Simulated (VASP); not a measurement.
# MnO2 (P-3m1) in VASP: notebook

Runs on MnO2. Level: LDA. Tasks: single point.

All numbers are computed with VASP 6.6.1; they aren't measurements. Logs are shortened: lines on timing, memory, paths and dates and some standing lists are left out, and cuts for length are marked.

### Step 1. The cell of the first run

It takes space group P-3m1 (No. 164, trigonal). The conventional cell has a = 2.674 Å, b = 2.674 Å, c = 4.307 Å, α = 90.00°, β = 90.00°, γ = 120.00°. Mn (site symmetry -3m) has 6 O at 1.78 Å within 2.4 Å. O (site symmetry 3m) has 3 Mn at 1.78 Å and 3 O at 2.35 Å within 2.4 Å.

### Step 2. Single point, LDA, collinear spin, ferromagnetic start (8.89 Å³/atom)

INCAR reads:

```
PREC = Accurate
ENCUT = 520
EDIFF = 1E-7
ISMEAR = -1
SIGMA = 0.03
LREAL = F
LASPH = T
NELM = 150
ALGO = Normal
ISIF = 2
LWAVE = F
LCHARG = F
ISPIN = 2
MAGMOM = 1 0 0
LORBIT = 11
LMAXMIX = 4
GGA = CA
NBANDS = 24
```

KPOINTS reads:

```
Automatic mesh
0
Gamma
  11 11 6
```

POSCAR reads:

```
MnO2
1.0
    2.6737290748      0.0000000000      0.0000000000
   -1.3368645374      2.3155173016      0.0000000000
    0.0000000000      0.0000000000      4.3068408523
Mn O
1 2
Direct
    0.0000000000      0.0000000000      0.5000000000
    0.6666666667      0.3333333333      0.2937074300
    0.3333333333      0.6666666667      0.7062925700
```

Potentials or basis: VASP PAW LDA potentials, release 64 (Mn_pv, O).

The run is started by

```sh
$ cat potpaw_LDA.64/Mn_pv/POTCAR potpaw_LDA.64/O/POTCAR > POTCAR
$ mpirun -np 1 vasp_std > vasp.out
```

OUTCAR:

```text
PREC = Accurate
   ENCUT = 520
   EDIFF = 1E-7
   ISMEAR = -1
   LREAL = F
   LASPH = T
   NELM = 150
   ISIF = 2
   ISPIN = 2
   LORBIT = 11
   GGA = CA

 ion  position               nearest neighbor table
   1  0.000  0.000  0.500-   2 1.78   3 1.78   3 1.78   2 1.78   2 1.78   3 1.78
   2  0.667  0.333  0.294-   1 1.78   1 1.78   1 1.78
   3  0.333  0.667  0.706-   1 1.78   1 1.78   1 1.78

  LATTYP: Found a hexagonal cell.
 ALAT       =     2.6737290748
 C/A-ratio  =     1.6107992739

  Lattice vectors:

 A1 = (   2.6737290748,   0.0000000000,   0.0000000000)
 A2 = (  -1.3368645374,   2.3155173016,   0.0000000000)
 A3 = (   0.0000000000,   0.0000000000,   4.3068408523)

Analysis of symmetry for initial positions (statically):
=====================================================================
 Subroutine PRICEL returns:
 Original cell was already a primitive cell.

 Routine SETGRP: Setting up the symmetry group for a
 hexagonal supercell.

 Subroutine GETGRP returns: Found 12 space group operations
 (whereof 12 operations were pure point group operations)
 out of a pool of 24 trial point group operations.

The static configuration has the point symmetry D_3d.

Analysis of symmetry for dynamics (positions and initial velocities):
=====================================================================
 Subroutine PRICEL returns:
 Original cell was already a primitive cell.

 Routine SETGRP: Setting up the symmetry group for a
 hexagonal supercell.

 Subroutine GETGRP returns: Found 12 space group operations
 (whereof 12 operations were pure point group operations)
 out of a pool of 24 trial point group operations.

The dynamic configuration has the point symmetry D_3d.

Analysis of structural, dynamic, and magnetic symmetry:
=====================================================================
 Subroutine PRICEL returns:
 Original cell was already a primitive cell.

 Routine SETGRP: Setting up the symmetry group for a
 hexagonal supercell.

 Subroutine GETGRP returns: Found 12 space group operations
 (whereof 12 operations were pure point group operations)
 out of a pool of 24 trial point group operations.

The overall configuration has the point symmetry D_3d.

 Subroutine INISYM returns: Found 12 space group operations
 (whereof 12 operations are pure point group operations),
 and found     1 'primitive' translations

----------------------------------------------------------------------------------------

                                     Primitive cell

  volume of cell :      26.6639

  direct lattice vectors                    reciprocal lattice vectors
     2.673729075  0.000000000  0.000000000     0.374009472  0.215934469  0.000000000
    -1.336864537  2.315517302  0.000000000     0.000000000  0.431868939  0.000000000
     0.000000000  0.000000000  4.306840852     0.000000000  0.000000000  0.232188751

  length of vectors
     2.673729075  2.673729075  4.306840852     0.431868939  0.431868939  0.232188751

  position of ions in fractional coordinates (direct lattice)
     0.000000000  0.000000000  0.500000000
     0.666666667  0.333333333  0.293707430
     0.333333333  0.666666667  0.706292570

  ion indices of the primitive-cell ions
   primitive index   ion index
                 1           1
                 2           2
                 3           3

----------------------------------------------------------------------------------------

 KPOINTS: Automatic mesh

Automatic generation of k-mesh.
 Grid dimensions read from file:
 generate k-points for:   11   11    6

 Generating k-lattice:

  Cartesian coordinates                     Fractional coordinates (reciprocal lattice)
     0.034000861  0.019630406  0.000000000     0.090909091 -0.000000000  0.000000000
     0.000000000  0.039260813  0.000000000     0.000000000  0.090909091  0.000000000
     0.000000000  0.000000000  0.038698125     0.000000000  0.000000000  0.166666667

  Length of vectors
     0.039260813  0.039260813  0.038698125

  Shift w.r.t. Gamma in fractional coordinates (k-lattice)
     0.000000000  0.000000000  0.000000000

 Subroutine IBZKPT returns following result:
 ===========================================

 Found     84 irreducible k-points:

 Following reciprocal coordinates:
            Coordinates               Weight
  0.000000  0.000000  0.000000      1.000000
  0.090909 -0.000000  0.000000      6.000000
  0.181818  0.000000  0.000000      6.000000
  0.272727  0.000000  0.000000      6.000000
  0.363636  0.000000  0.000000      6.000000
  0.454545  0.000000  0.000000      6.000000
[... 16 lines left out ...]
  0.000000  0.272727  0.166667      6.000000
  0.363636  0.000000  0.166667      6.000000
 [... further k-points ...]
   k-points           NKPTS =     84   k-points in BZ     NKDIM =     84   number of bands    NBANDS=     24
   number of dos      NEDOS =    301   number of ions     NIONS =      3
   total plane-waves  NPLWV =  12800
   dimension x,y,z NGX =    20 NGY =   20 NGZ =   32
   dimension x,y,z NGXF=    40 NGYF=   40 NGZF=   64
   ions per type =               1   2
   NGX,Y,Z   is equivalent  to a cutoff of  12.44, 12.44, 12.35 a.u.
   NGXF,Y,Z  is equivalent  to a cutoff of  24.87, 24.87, 24.70 a.u.
 SYSTEM =  unknown system
   PREC   = accura    normal or accurate (medium, high low for compatibility)
   ISTART =      0    job   : 0-new  1-cont  2-samecut
   ICHARG =      2    charge: 1-file 2-atom 10-const
   ISPIN  =      2    spin polarized calculation?
   LNONCOLLINEAR =      F non collinear calculations
   LSORBIT =      F    spin-orbit coupling
   LASPH  =      T    aspherical Exc in radial PAW
   ENCUT  =  520.0 eV  38.22 Ry    6.18 a.u.   4.97  4.97  8.01*2*pi/ulx,y,z
   NELM   =    150;   NELMIN=  2; NELMDL= -5     # of ELM steps
   EDIFF  = 0.1E-06   stopping-criterion for ELM
   LREAL  =      F    real-space projection
   EDIFFG = 0.1E-05   stopping-criterion for IOM
   NSW    =      0    number of steps for IOM
   IBRION =     -1    ionic relax: 0-MD 1-quasi-New 2-CG
   NFREE  =      0    steps in history (QN), initial steepest desc. (CG)
   ISIF   =      2    stress and relaxation
   ISYM   =      2    0-nonsym 1-usesym 2-fastsym
   POTIM  = 0.5000    time-step for ionic-motion
   TEBEG  =    0.0;   TEEND  =   0.0 temperature during run
   PSTRESS=    0.0 pullay stress
   NELECT =      25.0000    total number of electrons
   NUPDOWN=      -1.0000    fix difference up-down
   EMIN   =  10.00;   EMAX   =-10.00  energy-range for DOS
   EFERMI =   0.00;   METHOD = LEGACY
   ISMEAR =    -1;   SIGMA  =   0.03  broadening in eV -4-tet -1-fermi 0-gaus
   EFERMI_NEDOS =   21; number of points for ismear=-14 and -15
   IALGO  =     38    algorithm
   IMIX   =      4    mixing-type and parameters
     AMIX     =   0.40;   BMIX     =  1.00
     AMIX_MAG =   1.60;   BMIX_MAG =  1.00
  volume/ion in A,a.u.               =       8.89        59.98
  Fermi-wavevector in a.u.,A,eV,Ry     =   1.602311  3.027928 34.931595  2.567400
  Thomas-Fermi vector in A             =   2.699152
   LORBIT       =     11    0 simple, 1 ext, 2 COOP (PROOUT), +10 PAW based schemes
   GGA     = CA    functional components
   LHFCALC =     F    Hartree Fock is set to
   AEXX    =    0.0000 exact exchange contribution
   IVDW    =     0    specifies the selected vdW correction
   LEPSILON=     F    determine dielectric tensor
   LRPA    =     F    only Hartree local field effects (RPA)
 spin polarized calculation
  energy-cutoff  :      520.00
  volume of cell :       26.66
 maximum number of plane-waves:       742
   NGX =  9   NGY =  9   NGZ = 17

 number of electron      24.9999997 magnetization       0.0001130

 number of electron      24.9999997 magnetization      -0.0003980

 Free energy of the ion-electron system (eV)
  ---------------------------------------------------
  ext. energy  EPLUGINS =         0.00000000
  ---------------------------------------------------
  free energy    TOTEN  =       -25.12826866 eV

  energy without entropy =      -25.11599134  energy(sigma->0) =      -25.12213000

 E-fermi :   5.6789     XC(G=0): -12.5442

 val. band max:        5.6769672389   @ k =   0.3636   0.1818   0.0000
 cond. band min:       5.6812107833   @ k =  -0.1818  -0.4545   0.1667
 fundamental gap:      0.0042435444
 Fermi energy:         5.6789047199

 spin component 1

 k-point     1 :       0.0000    0.0000    0.0000
  band No.  band energies     occupation
      1     -42.9803      1.00000
      2     -42.9803      1.00000
      3     -42.8072      1.00000
      4     -15.7745      1.00000
      5     -12.4612      1.00000
      6      -2.2345      1.00000
[... 16 lines left out ...]
     23      31.8447      0.00000
     24      32.1403      0.00000
[... 598 lines left out ...]
      2     -43.0541      1.00000
      3     -42.7436      1.00000
      4     -13.9511      1.00000
      5     -13.1465      1.00000
      6      -2.2613      1.00000
[... 16 lines left out ...]
     23      28.6406      0.00000
     24      30.5694      0.00000

 [... further k-points ...]

 spin component 2

 k-point     1 :       0.0000    0.0000    0.0000
  band No.  band energies     occupation
      1     -42.9807      1.00000
      2     -42.9807      1.00000
      3     -42.8073      1.00000
      4     -15.7745      1.00000
      5     -12.4613      1.00000
      6      -2.2346      1.00000
[... 16 lines left out ...]
     23      31.8447      0.00000
     24      32.1402      0.00000
[... 598 lines left out ...]
      2     -43.0545      1.00000
      3     -42.7438      1.00000
      4     -13.9511      1.00000
      5     -13.1466      1.00000
      6      -2.2614      1.00000
[... 16 lines left out ...]
     23      28.6406      0.00000
     24      30.5693      0.00000

 [... further k-points ...]

------------------------ aborting loop because EDIFF is reached ----------------------------------------

  FORCE on cell =-STRESS in cart. coord.  units (eV):
  Direction    XX          YY          ZZ          XY          YZ          ZX
  --------------------------------------------------------------------------------------
  -------------------------------------------------------------------------------------
  Total        6.9205215      6.9205215      5.0513988      0.0000000      0.0000000      0.0000000
  in kB      415.8389340    415.8389339    303.5274593      0.0000000      0.0000000      0.0000000
  external PRESSURE =     378.4017757 kB  Pullay stress =       0.0000000 kB

 VOLUME and BASIS-vectors are now :
 -----------------------------------------------------------------------------
  energy-cutoff  :      520.00
  volume of cell :       26.66
      direct lattice vectors                 reciprocal lattice vectors
     2.673729075  0.000000000  0.000000000     0.374009472  0.215934469  0.000000000
    -1.336864537  2.315517302  0.000000000     0.000000000  0.431868939  0.000000000
     0.000000000  0.000000000  4.306840852     0.000000000  0.000000000  0.232188751

 POSITION                                       TOTAL-FORCE (eV/Angst)
 -----------------------------------------------------------------------------------
      0.00000      0.00000      2.15342        -0.000000      0.000000      0.000000
      1.33686      0.77184      1.26495         0.000000      0.000000     -2.908834
     -0.00000      1.54368      3.04189        -0.000000     -0.000000      2.908834
 -----------------------------------------------------------------------------------
    total drift:                                0.000000     -0.000000      0.000000

  FREE ENERGIE OF THE ION-ELECTRON SYSTEM (eV)
  ---------------------------------------------------
  free  energy   TOTEN  =       -25.1282686552 eV

  energy  without entropy=      -25.1159913375  energy(sigma->0) =      -25.12213000

 total charge

# of ion       s       p       d       tot
------------------------------------------
    1        0.442   6.643   5.353  12.438
    2        1.580   3.479   0.000   5.059
    3        1.580   3.479   0.000   5.059
--------------------------------------------------
tot          3.603  13.600   5.353  22.556

 magnetization (x)

# of ion       s       p       d       tot
------------------------------------------
    1       -0.000  -0.000  -0.001  -0.001
    2        0.000  -0.000   0.000  -0.000
    3        0.000  -0.000   0.000  -0.000
--------------------------------------------------
tot         -0.000  -0.000  -0.001  -0.001
```

It took 79 s on 1 thread of AMD EPYC 9R45 (Zen 5), shared host; peak memory 0.16 GiB.

What came out:

```yaml
Free_energy: -25.1283 eV
Pressure: 37.8 GPa
Largest_force: 2.909 eV/Å
Net_moment: 0.00 μB per cell
Valence_electrons_inside_the_program's_atomic_spheres: Mn 12.44; O 5.06
```

Forces on the atoms (eV/Å):
```
Mn   0.000  0.000  0.000
O    0.000  0.000 -2.909
O    0.000  0.000  2.909
```

Stress tensor (GPa, compression positive):
```
41.58  0.00  0.00
 0.00 41.58  0.00
 0.00  0.00 30.35
```

Levels at points of the mesh, in eV from the Fermi level:
Spin up:
```csv
k point,band 10,band 11,band 12,band 13,band 14,band 15,band 16,band 17
"(0.00, 0.00, 0.00)",-2.24,-2.18,-1.20,-1.20,1.10,4.18,4.18,8.13
"(0.00, 0.00, 0.50)",-2.30,-2.30,-1.21,-1.21,1.47,4.27,4.27,9.92
```
Spin down:
| k point | band 11 | band 12 | band 13 | band 14 | band 15 | band 16 |
| --- | --- | --- | --- | --- | --- | --- |
| (0.00, 0.00, 0.00) | -2.18 | -1.20 | -1.20 | 1.10 | 4.18 | 4.18 |
| (0.00, 0.00, 0.50) | -2.30 | -1.21 | -1.21 | 1.47 | 4.27 | 4.27 |

Caveat: the stress differs along the axes, from 30 to 42 GPa; the moments typed at the start vanished in this run; semilocal functionals often make such compounds metallic where correlation or magnetic order opens a gap, which also shifts bond lengths; forces of over 1 eV/Å act on the atoms, so gaps and moduli don't describe the material at rest.

### Step 3. Single point, LDA, collinear spin, ferromagnetic start (9.54 Å³/atom)

This run uses another cell than the first one, of 9.54 Å³/atom.

INCAR reads:

```
SYSTEM = MnO2
PREC     = Accurate       ! precision mode
ENCUT    = 520            ! plane-wave cutoff, eV
EDIFF    = 1E-7           ! SCF threshold, eV
ISMEAR   = -1             ! smearing method
SIGMA    = 0.03           ! smearing width, eV
LREAL    = .FALSE.        ! projectors in reciprocal space
LASPH    = .TRUE.         ! aspherical terms in the spheres
NELM     = 150            ! most SCF steps
ALGO     = Normal         ! electronic algorithm
ISIF     = 2              ! what is computed and relaxed
LWAVE    = .FALSE.        ! write WAVECAR
LCHARG   = .FALSE.        ! write CHGCAR
ISPIN    = 2              ! spin polarisation
MAGMOM   = 4 0 0          ! initial moments
LORBIT   = 11             ! projections on sites
LMAXMIX  = 4              ! l up to which the mixer works
NBANDS   = 24             ! bands
```

KPOINTS reads:

```
Automatic mesh
0
G
  11 11 6
  0 0 0
```

POSCAR reads:

```
MnO2
1.0
    2.7374130834      0.0000000000      0.0000000000
   -1.3687065417      2.3706692709      0.0000000000
    0.0000000000      0.0000000000      4.4094230071
Mn O
1 2
Direct
    0.0000000000      0.0000000000      0.5000000000
    0.6666666667      0.3333333333      0.2937074300
    0.3333333333      0.6666666667      0.7062925700
```

Potentials or basis: VASP PAW LDA potentials, release 64 (Mn_pv, O).

The run is started by

```sh
$ cat potpaw_LDA.64/Mn_pv/POTCAR potpaw_LDA.64/O/POTCAR > POTCAR
$ mpirun -np 1 vasp_std > vasp.out
```

It took 68 s on 1 thread of AMD EPYC 9R45 (Zen 5), shared host; peak memory 0.17 GiB.

It converged, with:

| Item | Value |
| --- | --- |
| Free energy | -25.9525 eV |
| Pressure | 24.5 GPa |
| Largest force | 1.733 eV/Å |
| Net moment | 2.96 μB per cell |
| Site moments | Mn +2.65; O +0.11 μB |
| Valence electrons inside the program's atomic spheres | Mn 12.14; O 5.04 |

Forces in eV/Å, atoms in the order of the input:
```
Mn   0.000  0.000  0.000
O    0.000  0.000 -1.733
O    0.000  0.000  1.733
```

Stress tensor (GPa, compression positive):
```
28.19  0.00  0.00
 0.00 28.19  0.00
 0.00  0.00 17.11
```

Levels at points of the mesh, in eV from the Fermi level:
Spin up:
| k point | band 11 | band 12 | band 13 | band 14 | band 15 | band 16 | band 17 | band 18 |
| --- | --- | --- | --- | --- | --- | --- | --- | --- |
| (0.00, 0.00, 0.00) | -2.20 | -2.20 | -2.04 | -0.39 | 3.00 | 3.00 | 7.38 | 10.39 |
| (0.00, 0.00, 0.50) | -2.70 | -2.25 | -2.25 | 0.04 | 3.07 | 3.07 | 9.26 | 10.33 |
Spin down:
| k point | band 8 | band 9 | band 10 | band 11 | band 12 | band 13 | band 14 | band 15 |
| --- | --- | --- | --- | --- | --- | --- | --- | --- |
| (0.00, 0.00, 0.00) | -6.43 | -1.96 | -1.96 | -1.74 | -0.16 | -0.16 | 1.87 | 4.35 |
| (0.00, 0.00, 0.50) | -5.82 | -3.44 | -2.02 | -2.02 | -0.17 | -0.17 | 2.13 | 4.42 |

Caveat: the stress differs along the axes, from 17 to 28 GPa; a cell with one magnetic atom can't hold antiferromagnetic order, which such compounds often take; semilocal functionals often make such compounds metallic where correlation or magnetic order opens a gap, which also shifts bond lengths; forces of over 1 eV/Å act on the atoms, so gaps and moduli don't describe the material at rest.

### Step 4. Single point, LDA, collinear spin, ferromagnetic start (9.54 Å³/atom)

This run uses another cell than the first one, of 9.54 Å³/atom.

INCAR reads:

```
PREC     = Accurate       # precision mode
ENCUT    = 520            # plane-wave cutoff, eV
EDIFF    = 1E-6           # SCF threshold, eV
ISMEAR   = -1             # smearing method
SIGMA    = 0.03           # smearing width, eV
LREAL    = F              # projectors in reciprocal space
LASPH    = T              # aspherical terms in the spheres
NELM     = 150            # most SCF steps
ALGO     = Normal         # electronic algorithm
ISIF     = 2              # what is computed and relaxed
LWAVE    = F              # write WAVECAR
LCHARG   = T              # write CHGCAR
ISPIN    = 2              # spin polarisation
MAGMOM   = 4 0 0          # initial moments
LORBIT   = 11             # projections on sites
LMAXMIX  = 4              # l up to which the mixer works
GGA      = CA             # functional
LELF     = T              # ELF
LVHAR    = T            
NBANDS   = 24             # bands
```

KPOINTS reads:

```
Automatic mesh
0
Gamma
  11 11 6
```

POSCAR is that of step 3.

The run is started by

```sh
$ cat potpaw_LDA.64/Mn_pv/POTCAR potpaw_LDA.64/O/POTCAR > POTCAR
$ mpirun -np 1 vasp_std > vasp.out
```

It took 63 s on 1 thread of AMD EPYC 9R45 (Zen 5), shared host; peak memory 0.17 GiB.

The run converged. Its results:

```yaml
Free_energy: -25.9525 eV
Pressure: 24.3 GPa
Largest_force: 1.733 eV/Å
Net_moment: 2.96 μB per cell
Site_moments: Mn +2.65; O +0.11 μB
Valence_electrons_inside_the_program's_atomic_spheres: Mn 12.14; O 5.04
```

Forces in eV/Å, atoms in the order of the input:
```
Mn   0.000  0.000  0.000
O    0.000  0.000 -1.733
O    0.000  0.000  1.733
```

Stress tensor (GPa, compression positive):
```
28.02  0.00  0.00
 0.00 28.02  0.00
 0.00  0.00 16.90
```

Levels at points of the mesh, in eV from the Fermi level:
Spin up:
```tsv
k point	band 10	band 11	band 12	band 13	band 14	band 15	band 16	band 17	band 18	band 19
(0.00, 0.00, 0.00)	-2.69	-2.20	-2.20	-2.04	-0.39	3.00	3.00	7.38	10.39	15.39
(0.00, 0.00, 0.50)	-2.70	-2.70	-2.25	-2.25	0.04	3.07	3.07	9.26	10.33	13.09
```
Spin down:
```csv
k point,band 7,band 8,band 9,band 10,band 11,band 12,band 13,band 14,band 15,band 16
"(0.00, 0.00, 0.00)",-6.43,-6.43,-1.96,-1.96,-1.74,-0.16,-0.16,1.87,4.35,4.35
"(0.00, 0.00, 0.50)",-6.41,-5.82,-3.44,-2.02,-2.02,-0.17,-0.17,2.13,4.42,4.42
```

Caveat: the stress differs along the axes, from 17 to 28 GPa; a cell with one magnetic atom can't hold antiferromagnetic order, which such compounds often take; semilocal functionals often make such compounds metallic where correlation or magnetic order opens a gap, which also shifts bond lengths; forces of over 1 eV/Å act on the atoms, so gaps and moduli don't describe the material at rest. With open d or f shells a metallic result of LDA can be an artefact of self-interaction; +U or a hybrid may open a gap.
